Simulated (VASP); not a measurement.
**F: relaxation of cell and atoms with PBE**

F:

```
CELL_PARAMETERS angstrom
2.24055 0.00000 0.00000
0.00000 2.24055 0.00000
0.00000 0.00000 2.24055
ATOMIC_POSITIONS crystal
F 0.00000 0.00000 0.00000
```

```yaml
Program: VASP 6.6.1
Task: relaxation of cell and atoms
Functional: PBE
Potentials_or_basis: VASP PAW PBE potentials, release 64 (F_h)
Cutoff: 1350 eV
k_mesh: 16 × 16 × 16
Occupations: fermi-dirac, width 0.08 eV
Spin: no spin polarisation
Target_pressure: -0.82 GPa
Dipole_correction: no
Further_INCAR_settings: ALGO = Normal; EDIFF = 1e-07; IBRION = 2; EDIFFG = -0.005; NSW = 60; ISIF = 3
```

```
Relaxed volume                                             : 10.56 Å³/atom
Relaxed cell                                               : a = 2.194 Å, b = 2.194 Å, c = 2.194 Å, α = 90.00°, β = 90.00°, γ = 90.00°
Space group after relaxing (to 0.1 Å)                      : Pm-3m (No. 221)
Energy change on relaxing (the run minimises the enthalpy) : -10.9 meV/atom
Ionic steps                                                : 4
Pressure after relaxing                                    : -0.8 GPa
Band gap on the k mesh                                     : zero (an odd number of electrons rules out a gap without spin polarisation)
```

The path:
```csv
step,energy change (eV),largest force (eV/Å),pressure (GPa),volume (Å³)
1,0.0000,0.0000,-4.08,11.25
2,-0.0076,0.0000,-2.49,10.88
3,-0.0108,0.0000,-0.93,10.58
4,-0.0109,0.0000,-0.84,10.56
```

Final structure:
```yaml
crystal:
  lattice:
    - [2.19423, 0.00000, 0.00000]
    - [0.00000, 2.19423, 0.00000]
    - [0.00000, 0.00000, 2.19423]
  atoms:
    - { symbol: F, position: [0.00000, 0.00000, 0.00000] }
```

Levels at points of the mesh, in eV from the Fermi level:
```tsv
k point	band 1	band 2	band 3	band 4	band 5	band 6	band 7
(0.00, 0.00, 0.00)	-22.33	-0.10	-0.10	-0.10	12.52	28.43	28.43
(0.50, 0.00, 0.00)	-21.09	-4.76	0.34	0.34	18.82	21.18	33.41
(0.50, 0.50, 0.00)	-20.03	-3.46	-3.46	0.71	16.95	26.92	26.92
(0.50, 0.50, 0.50)	-19.11	-2.53	-2.53	-2.53	23.05	23.05	23.05
```

It took 100 s on 1 thread of Intel(R) Xeon(R) Platinum 8259CL CPU @ 2.50GHz (Skylake/Cascade Lake), with other jobs on the host, peak memory 0.18 GiB.

Caveat: the cell is relaxed towards a set pressure, so the run minimises the enthalpy, not the energy; the nearest neighbours stand farther apart than a usual bond; an odd number of electrons without spin polarisation forces a metal; a magnetic or distorted state may lie lower.
